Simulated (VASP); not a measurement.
# NiSeO in VASP: a series of runs, part 2 of 2

VASP 6.6.1.

## 3. Single point, r2SCAN

This run uses another cell than the first one.

POSCAR reads:

```
NiSeO
1.0
    3.1420630988      0.0000000000      0.0000000000
   -1.5710315494      2.7211064638      0.0000000000
    0.0000000000      0.0000000000     28.9177926664
Ni O Se
1 1 1
Direct
    0.0000000000      0.0000000000      0.3173697240
    0.3333333333      0.6666666667      0.3465547862
    0.6666666667      0.3333333333      0.2697567120
```

INCAR.step1 reads:

```
SYSTEM = NiSeO
PREC = Accurate
ENCUT = 520
ISMEAR = -1
SIGMA = 0.02
LREAL = .FALSE.
LASPH = .TRUE.
NELM = 60
LDIPOL = .TRUE.
IDIPOL = 3
DIPOL = 0.5 0.5 0.311
NBANDS = 18
GGA = PE
ALGO = Normal
EDIFF = 1E-4
LWAVE = .TRUE.
LCHARG = .FALSE.
```

INCAR.step2 reads:

```
SYSTEM = NiSeO
PREC = Accurate
ENCUT = 520
EDIFF = 1E-6
ISMEAR = -1
SIGMA = 0.02
LREAL = .FALSE.
LASPH = .TRUE.
NELM = 60
ALGO = Normal
ISIF = 2
LWAVE = .FALSE.
LCHARG = .TRUE.
LDIPOL = .TRUE.
IDIPOL = 3
DIPOL = 0.5 0.5 0.311
METAGGA = R2SCAN
LMIXTAU = .TRUE.
LELF = .TRUE.
LVHAR = .TRUE.
LVACPOTAV = .TRUE.
NBANDS = 18
ISTART = 1
```

KPOINTS reads:

```
Automatic mesh
0
G
  12 12 1
  0 0 0
```

Potentials or basis: VASP PAW PBE potentials, release 64 (Ni, O, Se).

On the command line:

```sh
> cat potpaw_PBE.64/Ni/POTCAR potpaw_PBE.64/O/POTCAR potpaw_PBE.64/Se/POTCAR > POTCAR
> cp INCAR.step1 INCAR
> mpirun -np 1 vasp_std > vasp.out
> cp INCAR.step2 INCAR
> mpirun -np 1 vasp_std > vasp.out
```

OUTCAR:

```text
SYSTEM = NiSeO
   PREC = Accurate
   ENCUT = 520
   EDIFF = 1E-6
   ISMEAR = -1
   LREAL = .FALSE.
   LASPH = .TRUE.
   NELM = 60
   ISIF = 2
   METAGGA = R2SCAN
   ISTART = 1

 ion  position               nearest neighbor table
   1  0.000  0.000  0.317-   2 2.00   2 2.00   2 2.00   3 2.28   3 2.28   3 2.28
   2  0.333  0.667  0.347-   1 2.00   1 2.00   1 2.00
   3  0.667  0.333  0.270-   1 2.28   1 2.28   1 2.28

  LATTYP: Found a hexagonal cell.
 ALAT       =     3.1420630988
 C/A-ratio  =     9.2034411013

  Lattice vectors:

 A1 = (   3.1420630988,   0.0000000000,   0.0000000000)
 A2 = (  -1.5710315494,   2.7211064638,   0.0000000000)
 A3 = (   0.0000000000,   0.0000000000,  28.9177926664)

Analysis of symmetry for initial positions (statically):
=====================================================================
 Subroutine PRICEL returns:
 Original cell was already a primitive cell.

 Routine SETGRP: Setting up the symmetry group for a
 hexagonal supercell.

 Subroutine GETGRP returns: Found  6 space group operations
 (whereof  6 operations were pure point group operations)
 out of a pool of 24 trial point group operations.

The static configuration has the point symmetry C_3v.

Analysis of symmetry for dynamics (positions and initial velocities):
=====================================================================
 Subroutine PRICEL returns:
 Original cell was already a primitive cell.

 Routine SETGRP: Setting up the symmetry group for a
 hexagonal supercell.

 Subroutine GETGRP returns: Found  6 space group operations
 (whereof  6 operations were pure point group operations)
 out of a pool of 24 trial point group operations.

The dynamic configuration has the point symmetry C_3v.

 Subroutine INISYM returns: Found  6 space group operations
 (whereof  6 operations are pure point group operations),
 and found     1 'primitive' translations

[... 111 lines left out ...]
  volume/ion in A,a.u.               =      82.41       556.16
  Fermi-wavevector in a.u.,A,eV,Ry     =   0.730871  1.381145  7.267850  0.534172
  Thomas-Fermi vector in A             =   1.822948
   LORBIT       =      0    0 simple, 1 ext, 2 COOP (PROOUT), +10 PAW based schemes
   METAGGA = R2SCAN    functional components
   LHFCALC =     F    Hartree Fock is set to
   AEXX    =    0.0000 exact exchange contribution
   IVDW    =     0    specifies the selected vdW correction
   LEPSILON=     F    determine dielectric tensor
   LRPA    =     F    only Hartree local field effects (RPA)
 non-spin polarized calculation
  energy-cutoff  :      520.00
  volume of cell :      247.24
 maximum number of plane-waves:      6692
 NGX is ok and might be reduce to    24
   NGX = 11   NGY = 11   NGZ =107

 number of electron      22.0000000 magnetization

 dipolmoment           0.000000      0.000000      0.148934 electrons x Angstroem

 Free energy of the ion-electron system (eV)
  ---------------------------------------------------
  ext. energy  EPLUGINS =         0.00000000
  ---------------------------------------------------
  free energy    TOTEN  =       -33.06105041 eV

  energy without entropy =      -33.05978331  energy(sigma->0) =      -33.06041686

 E-fermi :  -4.6879     XC(G=0):  -2.2018

 val. band max:       -4.7178880198   @ k =   0.0000   0.0000   0.0000
 cond. band min:      -4.6789220178   @ k =   0.3333   0.3333   0.0000
 fundamental gap:      0.0389660019
 Fermi energy:        -4.6879179016

 k-point     1 :       0.0000    0.0000    0.0000
  band No.  band energies     occupation
      1     -23.3609      2.00000
      2     -20.0420      2.00000
      3     -10.0640      2.00000
      4      -9.2064      2.00000
      5      -9.2063      2.00000
      6      -7.1466      2.00000
[... 376 lines left out ...]
      5      -9.1831      2.00000
      6      -8.1417      2.00000
[... 10 lines left out ...]
     17       6.9944      0.00000
     18       7.1479      0.00000

------------------------ aborting loop because EDIFF is reached ----------------------------------------

  FORCE on cell =-STRESS in cart. coord.  units (eV):
  Direction    XX          YY          ZZ          XY          YZ          ZX
  --------------------------------------------------------------------------------------
  -------------------------------------------------------------------------------------
  Total        0.1090467      0.1090467      0.0759372      0.0000000      0.0000000      0.0000000
  in kB        0.7066390      0.7066390      0.4920847      0.0000000      0.0000000      0.0000000
  external PRESSURE =       0.6351209 kB  Pullay stress =       0.0000000 kB

 VOLUME and BASIS-vectors are now :
 -----------------------------------------------------------------------------
  energy-cutoff  :      520.00
  volume of cell :      247.24
      direct lattice vectors                 reciprocal lattice vectors
     3.142063099  0.000000000  0.000000000     0.318262227  0.183748783  0.000000000
    -1.571031549  2.721106464  0.000000000     0.000000000  0.367497565  0.000000000
     0.000000000  0.000000000 28.917792666     0.000000000  0.000000000  0.034580786

 POSITION                                       TOTAL-FORCE (eV/Angst)
 -----------------------------------------------------------------------------------
      0.00000      0.00000      9.17763        -0.000000      0.000000      0.069689
     -0.00000      1.81407     10.02160         0.000000     -0.000000     -0.004819
      1.57103      0.90704      7.80077         0.000000     -0.000000     -0.064871
 -----------------------------------------------------------------------------------
    total drift:                               -0.000002      0.000001      0.000035

  FREE ENERGIE OF THE ION-ELECTRON SYSTEM (eV)
  ---------------------------------------------------
  free  energy   TOTEN  =       -33.0610504087 eV

  energy  without entropy=      -33.0597833119  energy(sigma->0) =      -33.06041686

 vacuum level on the upper side and lower side of the slab         3.434         0.281
```

OUTCAR.step1:

```text
SYSTEM = NiSeO
   PREC = Accurate
   ENCUT = 520
   ISMEAR = -1
   LREAL = .FALSE.
   LASPH = .TRUE.
   NELM = 60
   GGA = PE
   EDIFF = 1E-4
[... 618 lines left out ...]
     -0.00000      1.81407     10.02160        -0.000000      0.000000      0.172789
      1.57103      0.90704      7.80077         0.000000      0.000000     -0.449644
 -----------------------------------------------------------------------------------
    total drift:                                0.000000     -0.000001      0.000660

  FREE ENERGIE OF THE ION-ELECTRON SYSTEM (eV)
  ---------------------------------------------------
  free  energy   TOTEN  =       -14.5935893611 eV

  energy  without entropy=      -14.5889514554  energy(sigma->0) =      -14.59127041

 vacuum level on the upper side and lower side of the slab         3.160         0.150
```

OSZICAR.step1:

```text
N       E                     dE             d eps       ncg     rms          rms(c)
DAV:   1     0.172944542613E+03    0.17294E+03   -0.77176E+03   684   0.909E+02
DAV:   2     0.760757273480E+01   -0.16534E+03   -0.15524E+03   938   0.216E+02
DAV:   3    -0.189812656520E+02   -0.26589E+02   -0.26051E+02   868   0.965E+01
DAV:   4    -0.196512799387E+02   -0.67001E+00   -0.66843E+00   904   0.188E+01
DAV:   5    -0.196623080527E+02   -0.11028E-01   -0.11026E-01   870   0.223E+00    0.201E+01
DAV:   6    -0.260573578012E+02   -0.63950E+01   -0.55960E+01   882   0.159E+02    0.383E+01
DAV:   7    -0.167777406251E+02    0.92796E+01   -0.18226E+01   850   0.686E+01    0.152E+01
DAV:   8    -0.162147862188E+02    0.56295E+00   -0.36652E+01  1050   0.858E+01    0.971E+00
DAV:   9    -0.148861493499E+02    0.13286E+01   -0.46904E+00   950   0.191E+01    0.533E+00
DAV:  10    -0.146154267822E+02    0.27072E+00   -0.11056E+00  1030   0.211E+01    0.188E+00
DAV:  11    -0.146159791164E+02   -0.55233E-03   -0.56818E-01   966   0.109E+01    0.166E+00
DAV:  12    -0.145937121002E+02    0.22267E-01   -0.13664E-01   934   0.612E+00    0.407E-01
DAV:  13    -0.145934611047E+02    0.25100E-03   -0.14934E-02   736   0.102E+00    0.241E-01
DAV:  14    -0.145933238221E+02    0.13728E-03   -0.59871E-03   862   0.104E+00    0.113E-01
DAV:  15    -0.145933277442E+02   -0.39221E-05   -0.12860E-03   796   0.391E-01    0.219E-02
DAV:  16    -0.145935321498E+02   -0.20441E-03   -0.18099E-04   620   0.944E-02    0.128E-02
DAV:  17    -0.145935893611E+02   -0.57211E-04   -0.31833E-05   684   0.455E-02
   1 F= -.14593589E+02 E0= -.14591270E+02  d E =-.463791E-02
```

It took 10 min on 1 thread of Oxide Virtual Turin-like, shared host; peak memory 0.4 GiB.

Results:

```yaml
Free_energy: -33.0611 eV
Largest_force: 0.070 eV/Å
Band_gap_on_the_k_mesh: 0.04 eV (least direct gap 0.83 eV)
```

Forces in eV/Å, atoms in the order of the input:
```
Ni   0.000  0.000  0.070
O    0.000  0.000 -0.005
Se   0.000  0.000 -0.065
```

Caveat: the PAW data sets were made with another functional, which shifts forces and pressure a little; the run has no spin polarisation.

## 4. Single point, r2SCAN

This run uses another cell than the first one.

POSCAR is that of step 3.

INCAR.step1 reads:

```
  ALGO = Normal
  DIPOL = 0.5 0.5 0.311
  EDIFF = 1E-4
  ENCUT = 520
  GGA = PE
  IDIPOL = 3
  ISMEAR = -1
  LASPH = True
  LCHARG = False
  LDIPOL = True
  LREAL = False
  LWAVE = True
  NBANDS = 18
  NELM = 80
  PREC = Accurate
  SIGMA = 0.02
```

INCAR.step2 reads:

```
  ALGO = Normal
  DIPOL = 0.5 0.5 0.311
  EDIFF = 1E-6
  ENCUT = 520
  IDIPOL = 3
  ISIF = 2
  ISMEAR = -1
  ISTART = 1
  LASPH = True
  LCHARG = False
  LDIPOL = True
  LMIXTAU = True
  LREAL = False
  LWAVE = False
  METAGGA = R2SCAN
  NBANDS = 18
  NELM = 80
  PREC = Accurate
  SIGMA = 0.02
```

KPOINTS reads:

```
k-points
0
Gamma
  12 12 1
```

On the command line:

```sh
> cat potpaw_PBE.64/Ni/POTCAR potpaw_PBE.64/O/POTCAR potpaw_PBE.64/Se/POTCAR > POTCAR
> cp INCAR.step1 INCAR
> mpirun -np 1 vasp_std > vasp.out
> cp INCAR.step2 INCAR
> mpirun -np 1 vasp_std > vasp.out
```

It took 6.5 min on 1 thread of Oxide Virtual Turin-like, shared host; peak memory 0.4 GiB.

Results (log left out):

* Free energy: -33.0611 eV
* Largest force: 0.070 eV/Å
* Band gap on the k mesh: 0.04 eV (least direct gap 0.83 eV)

Forces in eV/Å, atoms in the order of the input:
```
Ni   0.000  0.000  0.070
O    0.000  0.000 -0.005
Se   0.000  0.000 -0.065
```

Levels at points of the mesh, in eV from the valence-band top:
| k point | band 7 | band 8 | band 9 | band 10 | band 11 | band 12 | band 13 | band 14 | band 15 | band 16 |
| --- | --- | --- | --- | --- | --- | --- | --- | --- | --- | --- |
| (0.00, 0.00, 0.00) | -2.43 | -2.34 | -0.36 | 0.00 | 0.00 | 2.69 | 2.69 | 4.73 | 5.37 | 6.18 |
| (0.50, 0.00, 0.00) | -2.81 | -2.56 | -1.87 | -1.76 | -0.95 | 1.32 | 1.95 | 6.16 | 7.67 | 9.59 |

Caveat: the PAW data sets were made with another functional, which shifts forces and pressure a little; the run has no spin polarisation.

The gap in the log of VASP goes by the Fermi energy; the results here count the filled bands.